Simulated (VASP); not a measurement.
# KC18 in VASP: a series of runs

The runs below take KC18 through single point, with PBE.

Everything below comes from runs of VASP 6.6.1. Logs are shortened: lines on timing, memory, paths and dates and some standing lists are left out, and cuts for length are marked.

## 1. The cell of the first run

The cell holds a slab with vacuum, 19 atoms: a = 7.398 Å, b = 7.398 Å, c = 12.000 Å, α = 90.00°, β = 90.00°, γ = 120.00°.

## 2. Single point, PBE, collinear spin, zero start

Input file INCAR:

```
PREC = Accurate
ENCUT = 520
EDIFF = 1E-7
ISMEAR = 0
SIGMA = 0.05
LREAL = Auto
LASPH = T
NELM = 150
ALGO = Normal
ISIF = 2
LWAVE = F
LCHARG = F
ISPIN = 2
MAGMOM = 0 0 0 0 0 0 0 0 0 0 0 0 0 0 0 0 0 0 0
LORBIT = 11
GGA = PE
NBANDS = 60
```

Input file KPOINTS:

```
Automatic mesh
0
Gamma
  2 2 1
```

Input file POSCAR:

```
KC18
1.0
    7.3980000000      0.0000000000      0.0000000000
   -3.6990000000      6.4068560000      0.0000000000
    0.0000000000      0.0000000000     12.0000000000
C K
18 1
Direct
   -0.0038922888     -0.0019808468      0.0859532500
    0.2180793413      0.1087288367      0.0851196667
   -0.0038337258      0.3308532297      0.0847473333
    0.2182119077      0.4423135154      0.0851720833
   -0.0036901710      0.6645585604      0.0845328333
    0.2184931540      0.7756629773      0.0857840833
    0.3291594887     -0.0023560698      0.0851020000
    0.5513025050      0.1083927905      0.0835438333
    0.3288437031      0.3308544784      0.0839010000
    0.5509849520      0.4419553054      0.0801804167
    0.3292797706      0.6644508633      0.0852309167
    0.5513145639      0.7756988763      0.0852176667
    0.6627449887     -0.0022894225      0.0851300000
    0.8848904327      0.1087822170      0.0852080000
    0.6623698716      0.3305237389      0.0794237500
    0.8850829219      0.4419457843      0.0820210833
    0.6623957785      0.6646036683      0.0831652500
    0.8850013639      0.7758480915      0.0849744167
    0.7256883579      0.4926962616      0.2930917500
```

Potentials or basis: VASP PAW PBE potentials, release 64 (C, K_sv).

Launch:

```console
> cat potpaw_PBE.64/C/POTCAR potpaw_PBE.64/K_sv/POTCAR > POTCAR
> mpirun -np 1 vasp_std > vasp.out
```

OUTCAR:

```text
PREC = Accurate
   ENCUT = 520
   EDIFF = 1E-7
   ISMEAR = 0
   LREAL = Auto
   LASPH = T
   NELM = 150
   ISIF = 2
   ISPIN = 2
   LORBIT = 11
   GGA = PE

 ion  position               nearest neighbor table
   1  0.996  0.998  0.086-   2 1.42  14 1.42  18 1.42
   2  0.218  0.109  0.085-   1 1.42   9 1.42   7 1.42
   3  0.996  0.331  0.085-   4 1.42  14 1.42  16 1.42
   4  0.218  0.442  0.085-   3 1.42   9 1.42  11 1.42
   5  0.996  0.665  0.085-   6 1.42  18 1.43  16 1.43
   6  0.218  0.776  0.086-   7 1.42  11 1.42   5 1.42
   7  0.329  0.998  0.085-   6 1.42   8 1.42   2 1.42
   8  0.551  0.108  0.084-  13 1.42   7 1.42  15 1.42
   9  0.329  0.331  0.084-   4 1.42   2 1.42  10 1.42
  10  0.551  0.442  0.080-   9 1.42  17 1.43  15 1.43  19 2.80
  11  0.329  0.664  0.085-   6 1.42  12 1.42   4 1.42
  12  0.551  0.776  0.085-  13 1.42  11 1.42  17 1.42
  13  0.663  0.998  0.085-  12 1.42   8 1.42  14 1.42
  14  0.885  0.109  0.085-   1 1.42   3 1.42  13 1.42
  15  0.662  0.331  0.079-   8 1.42  16 1.43  10 1.43  19 2.77
  16  0.885  0.442  0.082-   3 1.42   5 1.43  15 1.43  19 2.90
  17  0.662  0.665  0.083-  12 1.42  18 1.43  10 1.43
  18  0.885  0.776  0.085-   1 1.42   5 1.43  17 1.43
  19  0.726  0.493  0.293-  15 2.77  10 2.80  16 2.90

  LATTYP: Found a hexagonal cell.
 ALAT       =     7.3980000000
 C/A-ratio  =     1.6220600162

  Lattice vectors:

 A1 = (   7.3980000000,   0.0000000000,   0.0000000000)
 A2 = (  -3.6990000000,   6.4068560000,   0.0000000000)
 A3 = (   0.0000000000,   0.0000000000,  12.0000000000)

Analysis of symmetry for initial positions (statically):
=====================================================================
 Subroutine PRICEL returns:
 Original cell was already a primitive cell.

 Routine SETGRP: Setting up the symmetry group for a
 hexagonal supercell.

 Subroutine GETGRP returns: Found  1 space group operations
 (whereof  1 operations were pure point group operations)
 out of a pool of 24 trial point group operations.

The static configuration has the point symmetry C_1 .

Analysis of symmetry for dynamics (positions and initial velocities):
=====================================================================
 Subroutine PRICEL returns:
 Original cell was already a primitive cell.

 Routine SETGRP: Setting up the symmetry group for a
 hexagonal supercell.

 Subroutine GETGRP returns: Found  1 space group operations
 (whereof  1 operations were pure point group operations)
 out of a pool of 24 trial point group operations.

The dynamic configuration has the point symmetry C_1 .

Analysis of structural, dynamic, and magnetic symmetry:
=====================================================================
 Subroutine PRICEL returns:
 Original cell was already a primitive cell.

 Routine SETGRP: Setting up the symmetry group for a
 hexagonal supercell.

 Subroutine GETGRP returns: Found  1 space group operations
 (whereof  1 operations were pure point group operations)
 out of a pool of 24 trial point group operations.

The overall configuration has the point symmetry C_1 .

 Subroutine INISYM returns: Found  1 space group operations
 (whereof  1 operations are pure point group operations),
 and found     1 'primitive' translations

----------------------------------------------------------------------------------------

                                     Primitive cell

  volume of cell :     568.7750

  direct lattice vectors                    reciprocal lattice vectors
     7.398000000  0.000000000  0.000000000     0.135171668  0.078041398  0.000000000
    -3.699000000  6.406856000  0.000000000     0.000000000  0.156082796  0.000000000
     0.000000000  0.000000000 12.000000000     0.000000000  0.000000000  0.083333333

  length of vectors
     7.398000000  7.398000054 12.000000000     0.156082797  0.156082796  0.083333333

[... 75 lines left out ...]
   k-points           NKPTS =      4   k-points in BZ     NKDIM =      4   number of bands    NBANDS=     60
   number of dos      NEDOS =    301   number of ions     NIONS =     19
   total plane-waves  NPLWV = 282240
   dimension x,y,z NGX =    56 NGY =   56 NGZ =   90
   dimension x,y,z NGXF=   112 NGYF=  112 NGZF=  180
   ions per type =              18   1
   NGX,Y,Z   is equivalent  to a cutoff of  12.58, 12.58, 12.47 a.u.
   NGXF,Y,Z  is equivalent  to a cutoff of  25.17, 25.17, 24.94 a.u.
 SYSTEM =  unknown system
   PREC   = accura    normal or accurate (medium, high low for compatibility)
   ISTART =      0    job   : 0-new  1-cont  2-samecut
   ICHARG =      2    charge: 1-file 2-atom 10-const
   ISPIN  =      2    spin polarized calculation?
   LNONCOLLINEAR =      F non collinear calculations
   LSORBIT =      F    spin-orbit coupling
   LASPH  =      T    aspherical Exc in radial PAW
   ENCUT  =  520.0 eV  38.22 Ry    6.18 a.u.  13.76 13.76 22.31*2*pi/ulx,y,z
   NELM   =    150;   NELMIN=  2; NELMDL= -5     # of ELM steps
   EDIFF  = 0.1E-06   stopping-criterion for ELM
   LREAL  =      T    real-space projection
   EDIFFG = 0.1E-05   stopping-criterion for IOM
   NSW    =      0    number of steps for IOM
   IBRION =     -1    ionic relax: 0-MD 1-quasi-New 2-CG
   NFREE  =      0    steps in history (QN), initial steepest desc. (CG)
   ISIF   =      2    stress and relaxation
   ISYM   =      2    0-nonsym 1-usesym 2-fastsym
   POTIM  = 0.5000    time-step for ionic-motion
   TEBEG  =    0.0;   TEEND  =   0.0 temperature during run
   PSTRESS=    0.0 pullay stress
   NELECT =      81.0000    total number of electrons
   NUPDOWN=      -1.0000    fix difference up-down
   EMIN   =  10.00;   EMAX   =-10.00  energy-range for DOS
   EFERMI =   0.00;   METHOD = LEGACY
   ISMEAR =     0;   SIGMA  =   0.05  broadening in eV -4-tet -1-fermi 0-gaus
   EFERMI_NEDOS =   21; number of points for ismear=-14 and -15
   IALGO  =     38    algorithm
   IMIX   =      4    mixing-type and parameters
     AMIX     =   0.40;   BMIX     =  1.00
     AMIX_MAG =   1.60;   BMIX_MAG =  1.00
  volume/ion in A,a.u.               =      29.94       202.01
  Fermi-wavevector in a.u.,A,eV,Ry     =   0.854915  1.615555  9.944224  0.730880
  Thomas-Fermi vector in A             =   1.971584
   LORBIT       =     11    0 simple, 1 ext, 2 COOP (PROOUT), +10 PAW based schemes
   GGA     = PE    functional components
   LHFCALC =     F    Hartree Fock is set to
   AEXX    =    0.0000 exact exchange contribution
   IVDW    =     0    specifies the selected vdW correction
   LEPSILON=     F    determine dielectric tensor
   LRPA    =     F    only Hartree local field effects (RPA)
 spin polarized calculation
 Gauss-broadening in eV      SIGMA  =   0.05
  energy-cutoff  :      520.00
  volume of cell :      568.78
 maximum number of plane-waves:     15363
 NGX is ok and might be reduce to    56

 number of electron      81.0000001 magnetization       0.0000000

 number of electron      81.0000001 magnetization      -0.0000000

 Free energy of the ion-electron system (eV)
  ---------------------------------------------------
  ext. energy  EPLUGINS =         0.00000000
  ---------------------------------------------------
  free energy    TOTEN  =      -167.21585051 eV

  energy without entropy =     -167.21585051  energy(sigma->0) =     -167.21585051

 E-fermi :   0.2235     XC(G=0):  -4.0149

 val. band max:       -0.1128586325   @ k =   0.0000   0.0000   0.0000
 cond. band min:       0.4731145910   @ k =   0.0000   0.0000   0.0000
 fundamental gap:      0.5859732235
 Fermi energy:         0.2235061096

 spin component 1

 k-point     1 :       0.0000    0.0000    0.0000
  band No.  band energies     occupation
      1     -32.8370      1.00000
      2     -19.5342      1.00000
      3     -17.1855      1.00000
      4     -16.9960      1.00000
      5     -16.9916      1.00000
      6     -16.8785      1.00000
[... 209 lines left out ...]
     51       3.7267      0.00000
     52       3.8537      0.00000
 Fermi energy:         0.2235061096

 spin component 2

 k-point     1 :       0.0000    0.0000    0.0000
  band No.  band energies     occupation
      1     -32.8370      1.00000
      2     -19.5342      1.00000
      3     -17.1855      1.00000
      4     -16.9960      1.00000
      5     -16.9916      1.00000
      6     -16.8785      1.00000
[... 209 lines left out ...]
     51       3.7267      0.00000
     52       3.8537      0.00000
 [bands above 52 left out]

------------------------ aborting loop because EDIFF is reached ----------------------------------------

  FORCE on cell =-STRESS in cart. coord.  units (eV):
  Direction    XX          YY          ZZ          XY          YZ          ZX
  --------------------------------------------------------------------------------------
  -------------------------------------------------------------------------------------
  Total        6.0050413      5.9340505     -0.4758690     -0.0540215      0.2330444      0.0791147
  in kB       16.9155471     16.7155736     -1.3404711     -0.1521727      0.6564606      0.2228574
  external PRESSURE =      10.7635499 kB  Pullay stress =       0.0000000 kB

 VOLUME and BASIS-vectors are now :
 -----------------------------------------------------------------------------
  energy-cutoff  :      520.00
  volume of cell :      568.78
      direct lattice vectors                 reciprocal lattice vectors
     7.398000000  0.000000000  0.000000000     0.135171668  0.078041398  0.000000000
    -3.699000000  6.406856000  0.000000000     0.000000000  0.156082796  0.000000000
     0.000000000  0.000000000 12.000000000     0.000000000  0.000000000  0.083333333

 POSITION                                       TOTAL-FORCE (eV/Angst)
 -----------------------------------------------------------------------------------
      3.67753      6.39416      1.03144        -0.000471      0.003735     -0.002044
      1.21116      0.69661      1.02144        -0.000445     -0.012893     -0.002161
      6.14581      2.11973      1.01697         0.000957     -0.000956     -0.002192
     -0.02179      2.83384      1.02206        -0.009256      0.003785      0.000207
      4.91250      4.25773      1.01439         0.001234     -0.005764     -0.000422
     -1.25276      4.96956      1.02941         0.003581     -0.008157     -0.002570
[... 11 lines left out ...]
      3.67738      4.97075      1.01969        -0.004520     -0.002787      0.001142
      3.54616      3.15663      3.51710         0.031736      0.096456      0.012081
 -----------------------------------------------------------------------------------
    total drift:                                0.009520      0.000732     -0.005967

  FREE ENERGIE OF THE ION-ELECTRON SYSTEM (eV)
  ---------------------------------------------------
  free  energy   TOTEN  =      -167.2158505085 eV

  energy  without entropy=     -167.2158505085  energy(sigma->0) =     -167.21585051

 total charge

# of ion       s       p       d       tot
------------------------------------------
    1        0.860   1.798   0.000   2.658
    2        0.861   1.796   0.000   2.657
    3        0.860   1.797   0.000   2.657
    4        0.861   1.796   0.000   2.657
    5        0.860   1.796   0.000   2.656
    6        0.860   1.798   0.000   2.658
[... 11 lines left out ...]
   18        0.860   1.796   0.000   2.655
   19        1.952   5.573   0.041   7.567
--------------------------------------------------
tot         17.434  37.925   0.041  55.400

 magnetization (x)

# of ion       s       p       d       tot
------------------------------------------
    1        0.000   0.000   0.000   0.000
    2        0.000   0.000   0.000   0.000
    3       -0.000  -0.000   0.000  -0.000
    4        0.000   0.000   0.000   0.000
    5        0.000  -0.000   0.000  -0.000
    6        0.000   0.000   0.000   0.000
[... 11 lines left out ...]
   18       -0.000  -0.000   0.000  -0.000
   19       -0.000  -0.000  -0.000  -0.000
--------------------------------------------------
tot          0.000   0.000  -0.000   0.000
```

It took 13 min on 1 thread of Intel Xeon Platinum 8259CL at 2.50GHz (Skylake/Cascade Lake), shared host; peak memory 0.88 GiB.

Results:

- Free energy: -167.2159 eV
- Largest force: 0.102 eV/Å
- Net moment: 0.00 μB per cell
- Valence electrons inside the program's atomic spheres: C 2.66, 2.65 (each value once); K 7.57

Forces in eV/Å, atoms in the order of the input:
```
C    0.000  0.004 -0.002
C    0.000 -0.013 -0.002
C    0.001 -0.001 -0.002
C   -0.009  0.004  0.000
C    0.001 -0.006  0.000
C    0.004 -0.008 -0.003
C   -0.009  0.003 -0.002
C   -0.003 -0.003  0.000
C    0.004 -0.010  0.002
C   -0.011 -0.008  0.005
C   -0.007 -0.013  0.002
C    0.001 -0.001 -0.003
C    0.001 -0.002 -0.004
C   -0.008 -0.013 -0.001
C    0.000 -0.018  0.002
C    0.009 -0.005 -0.002
C    0.001 -0.003 -0.002
C   -0.005 -0.003  0.001
K    0.032  0.096  0.012
```

Levels at points of the mesh, in eV from the Fermi level:
Spin up:
```tsv
k point	band 38	band 39	band 40	band 41	band 42	band 43
(0.00, 0.00, 0.00)	-3.20	-0.38	-0.37	-0.34	-0.34	0.25
(0.50, 0.00, 0.00)	-2.98	-2.95	-2.67	0.84	1.22	1.55
(0.00, 0.50, 0.00)	-2.98	-2.95	-2.67	0.84	1.22	1.55
(0.50, 0.50, 0.00)	-2.99	-2.94	-2.67	0.84	1.22	1.54
```
Spin down:
| k point | band 37 | band 38 | band 39 | band 40 | band 41 | band 42 | band 43 | band 44 |
| --- | --- | --- | --- | --- | --- | --- | --- | --- |
| (0.00, 0.00, 0.00) | -3.20 | -3.20 | -0.38 | -0.37 | -0.34 | -0.34 | 0.25 | 2.41 |
| (0.50, 0.00, 0.00) | -3.05 | -2.98 | -2.95 | -2.67 | 0.84 | 1.22 | 1.55 | 2.01 |
| (0.00, 0.50, 0.00) | -3.05 | -2.98 | -2.95 | -2.67 | 0.84 | 1.22 | 1.55 | 2.01 |
| (0.50, 0.50, 0.00) | -3.05 | -2.99 | -2.94 | -2.67 | 0.84 | 1.22 | 1.54 | 2.02 |

Caveat: the k points lie up to 0.49 Å⁻¹ apart; there is no dipole correction, which matters where the two faces differ; no moment was typed at the start, so none could form.

## 3. Single point, PBE, collinear spin, zero start

Input file INCAR:

```
SYSTEM = KC18
PREC = Accurate ; ENCUT = 520
EDIFF = 1E-6 ; ISMEAR = 0
SIGMA = 0.05 ; LREAL = Auto
LASPH = .True. ; NELM = 150
ALGO = Normal ; ISIF = 2
LWAVE = .False. ; LCHARG = .True.
ISPIN = 2 ; MAGMOM = 0 0 0 0 0 0 0 0 0 0 0 0 0 0 0 0 0 0 0
LORBIT = 11 ; GGA = PE
LELF = .True. ; LVHAR = .True.
NBANDS = 60
```

Input file KPOINTS:

```
regular mesh
0
Gamma
  2 2 1
  0 0 0
```

Input file POSCAR:

```
KC18
1.0
    7.3980000000      0.0000000000      0.0000000000
   -3.6990000000      6.4068560000      0.0000000000
    0.0000000000      0.0000000000     12.0000000000
C K
18 1
Direct
   -0.0040000713     -0.0027362875      0.0860313333
    0.2181735403      0.1083492434      0.0851156667
   -0.0037081958      0.3305922593      0.0851649167
    0.2183216323      0.4420506720      0.0850380833
   -0.0035936020      0.6642193925      0.0851162500
    0.2183735427      0.7748903674      0.0860300000
    0.3294586431     -0.0029359174      0.0851123333
    0.5520480688      0.1082902441      0.0826635833
    0.3293997472      0.3309384509      0.0826725833
    0.5520588353      0.4423812553      0.0792927500
    0.3295783836      0.6641081054      0.0852432500
    0.5517018058      0.7751819301      0.0851652500
    0.6631602855     -0.0027881070      0.0850343333
    0.8852181237      0.1084689589      0.0852430000
    0.6634909299      0.3309496889      0.0792864167
    0.8856253324      0.4420522328      0.0835098333
    0.6631617118      0.6645156376      0.0835129167
    0.8853289357      0.7752969631      0.0851165000
    0.5075179599      0.2863062632      0.2931505000
```

Potentials or basis: VASP PAW PBE potentials, release 64 (C, K_sv).

Launch:

```console
> cat potpaw_PBE.64/C/POTCAR potpaw_PBE.64/K_sv/POTCAR > POTCAR
> mpirun -np 1 vasp_std > vasp.out
```

Wall time 16 min (1 thread of Intel Xeon Platinum 8259CL at 2.50GHz (Skylake/Cascade Lake), shared host); peak memory 0.87 GiB.

It converged, with:

```
Free energy                                           : -167.2069 eV
Largest force                                         : 0.115 eV/Å
Net moment                                            : 0.00 μB per cell
Valence electrons inside the program's atomic spheres : C 2.66, 2.65 (each value once); K 7.57
```

Forces on the atoms (eV/Å):
```
C    0.001  0.005 -0.002
C    0.000  0.003 -0.005
C    0.006  0.011  0.000
C   -0.003  0.009  0.002
C    0.008  0.007  0.003
C    0.003 -0.007 -0.003
C    0.003  0.009 -0.005
C    0.000  0.005 -0.002
C    0.008  0.001 -0.008
C    0.002  0.004  0.001
C   -0.001  0.003  0.000
C    0.003  0.012 -0.001
C    0.002  0.006 -0.001
C    0.001  0.003  0.000
C    0.013  0.006 -0.007
C    0.004  0.006  0.001
C    0.005  0.003  0.001
C   -0.001  0.010 -0.001
K   -0.055 -0.097  0.028
```

Levels at points of the mesh, in eV from the Fermi level:
Spin up:
```csv
k point,band 38,band 39,band 40,band 41,band 42,band 43
"(0.00, 0.00, 0.00)",-3.19,-0.37,-0.37,-0.34,-0.33,0.25
"(0.50, 0.00, 0.00)",-2.97,-2.94,-2.67,0.84,1.22,1.55
"(0.00, 0.50, 0.00)",-2.97,-2.94,-2.67,0.84,1.22,1.55
"(0.50, 0.50, 0.00)",-2.99,-2.94,-2.67,0.84,1.22,1.54
```
Spin down:
```
           k point  band 36  band 37  band 38  band 39  band 40  band 41  band 42  band 43  band 44  band 45
(0.00, 0.00, 0.00)    -4.87    -3.19    -3.19    -0.37    -0.37    -0.34    -0.33     0.25     2.42     2.72
(0.50, 0.00, 0.00)    -3.09    -3.05    -2.97    -2.94    -2.67     0.84     1.22     1.55     2.02     2.05
(0.00, 0.50, 0.00)    -3.09    -3.05    -2.97    -2.94    -2.67     0.84     1.22     1.55     2.02     2.05
(0.50, 0.50, 0.00)    -3.09    -3.04    -2.99    -2.94    -2.67     0.84     1.22     1.54     2.02     2.09
```

Caveat: the k points lie up to 0.49 Å⁻¹ apart; there is no dipole correction, which matters where the two faces differ; no moment was typed at the start, so none could form.
